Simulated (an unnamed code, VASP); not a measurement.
## Ti20Si in VASP and in the unnamed code

File INCAR:

```
SYSTEM = Ti20Si
  PREC = Accurate
  ENCUT = 520
  EDIFF = 1E-7
  ISMEAR = 0
  SIGMA = 0.1
  LREAL = Auto
  LASPH = .TRUE.
  NELM = 60
  ALGO = Normal
  ISIF = 2
  LWAVE = .FALSE.
  LCHARG = .FALSE.
  LDIPOL = .TRUE.
  IDIPOL = 3
  DIPOL = 0.5 0.5 0.338
  GGA = PE
  IVDW = 12
  NBANDS = 138
```

Contents of KPOINTS:

```
Automatic mesh
0
G
  6 6 1
  0 0 0
```

Contents of POSCAR:

```
Ti20Si
1.0
    5.7723543927      0.0000000000      0.0000000000
   -2.8861771964      4.9990055437      0.0000000000
    0.0000000000      0.0000000000     26.5136816007
Ti Si
20 1
Direct
    0.3333333333      0.1666666667      0.1508655064
    0.3333333333      0.6666666667      0.1508655064
    0.8333333333      0.1666666667      0.1508655064
    0.8333333333      0.6666666667      0.1508655064
    0.1666666667      0.3333333333      0.2371222810
    0.1666666667      0.8333333333      0.2371222810
    0.6666666667      0.3333333333      0.2371222810
    0.6666666667      0.8333333333      0.2371222810
    0.3333333333      0.1666666667      0.3246428138
    0.3333333333      0.6666666667      0.3246428138
    0.8333333333      0.1666666667      0.3246428138
    0.8333333333      0.6666666667      0.3246428138
    0.1666666667      0.3333333333      0.4130984878
    0.1666666667      0.8333333333      0.4130984878
    0.6666666667      0.3333333333      0.4130984878
    0.6666666667      0.8333333333      0.4130984878
    0.3333333333      0.1666666667      0.4946005537
    0.3333333333      0.6666666667      0.4946005537
    0.8333333333      0.1666666667      0.4946005537
    0.8333333333      0.6666666667      0.4946005537
    0.5000000000      0.5000000000      0.6115213211
```

Input for the unnamed code:

```yaml
crystal:
  lattice:
    - [5.7723543929, 0.0, 0.0]
    - [-2.8861771965, 4.9990055439, 0.0]
    - [0.0, 0.0, 26.5136808743]
  atoms:
    - { symbol: Ti, position: [0.3333333333, 0.1666666667, 0.1508655105] }
    - { symbol: Ti, position: [0.3333333333, 0.6666666667, 0.1508655105] }
    - { symbol: Ti, position: [0.8333333333, 0.1666666667, 0.1508655105] }
    - { symbol: Ti, position: [0.8333333333, 0.6666666667, 0.1508655105] }
    - { symbol: Ti, position: [0.1666666667, 0.3333333333, 0.2371222875] }
    - { symbol: Ti, position: [0.1666666667, 0.8333333333, 0.2371222875] }
    - { symbol: Ti, position: [0.6666666667, 0.3333333333, 0.2371222875] }
    - { symbol: Ti, position: [0.6666666667, 0.8333333333, 0.2371222875] }
    - { symbol: Ti, position: [0.3333333333, 0.1666666667, 0.3246428107] }
    - { symbol: Ti, position: [0.3333333333, 0.6666666667, 0.3246428107] }
    - { symbol: Ti, position: [0.8333333333, 0.1666666667, 0.3246428107] }
    - { symbol: Ti, position: [0.8333333333, 0.6666666667, 0.3246428107] }
    - { symbol: Ti, position: [0.1666666667, 0.3333333333, 0.4130984707] }
    - { symbol: Ti, position: [0.1666666667, 0.8333333333, 0.4130984707] }
    - { symbol: Ti, position: [0.6666666667, 0.3333333333, 0.4130984707] }
    - { symbol: Ti, position: [0.6666666667, 0.8333333333, 0.4130984707] }
    - { symbol: Ti, position: [0.3333333333, 0.1666666667, 0.4946005399] }
    - { symbol: Ti, position: [0.3333333333, 0.6666666667, 0.4946005399] }
    - { symbol: Ti, position: [0.8333333333, 0.1666666667, 0.4946005399] }
    - { symbol: Ti, position: [0.8333333333, 0.6666666667, 0.4946005399] }
    - { symbol: Si, position: [0.5, 0.5, 0.6115213105] }
basis:
  ecutwfc: 420
kpoints:
  mp_grid: { grid: [6, 6, 1] }
hamiltonian:
  xc: pbe
  pseudopotentials: { kind: paw, paw: { folder: soft_1 } }
  dispersion: d3bj
scf:
  occupations: { method: gaussian, width: 0.1 }
output:
  forces: true
  eigenvalues: true
efield:
  axis: 3
  dipole_correction: true
  ramp_width: 0.04
```

Alike in both runs: task single point; functional PBE; dispersion D3(BJ); k mesh 6 × 6 × 1; occupations gaussian, width 0.1 eV; no spin polarisation.

```csv
,VASP,unnamed code
version,VASP 6.6.1,unnamed code
potentials or method,"VASP PAW PBE potentials, release 64 (Ti_sv, Si)","scalar-relativistic, plane waves, PAW"
plane-wave cutoff (eV),520,420
valence electrons in the cell,244,244
```

|  | VASP | unnamed code | unnamed code less VASP |
| --- | --- | --- | --- |
| gap on the k mesh at the Fermi level (eV) | none | none | - |
| rms of the force components (eV/Å) | 0.421 | 0.421 | +0.0001 |

Atom by atom the forces differ by 0.006 eV/Å (rms over components). A gap of «none» marks a metal or a gap that the smearing closes.

Time and hardware:

|  | VASP | unnamed code |
| --- | --- | --- |
| wall time | not given | 21 s |
| run on | 1 core | 4 threads |
| processor | Intel Xeon 8259CL | Intel Xeon Platinum 8488C (Sapphire Rapids) |
| launch command | `mpirun -np 1 vasp_std > vasp.out` | `dft run input.yaml --threads 4 --pin off --max-ram 12288MiB --backend cpu --events-out ev --progress --plain --runs-dir out` |

Each time is that of a single run on a host shared with other jobs, which can slow it. A time includes anything else that the run computed. The unnamed code was a development build. These times show the scale of the cost.
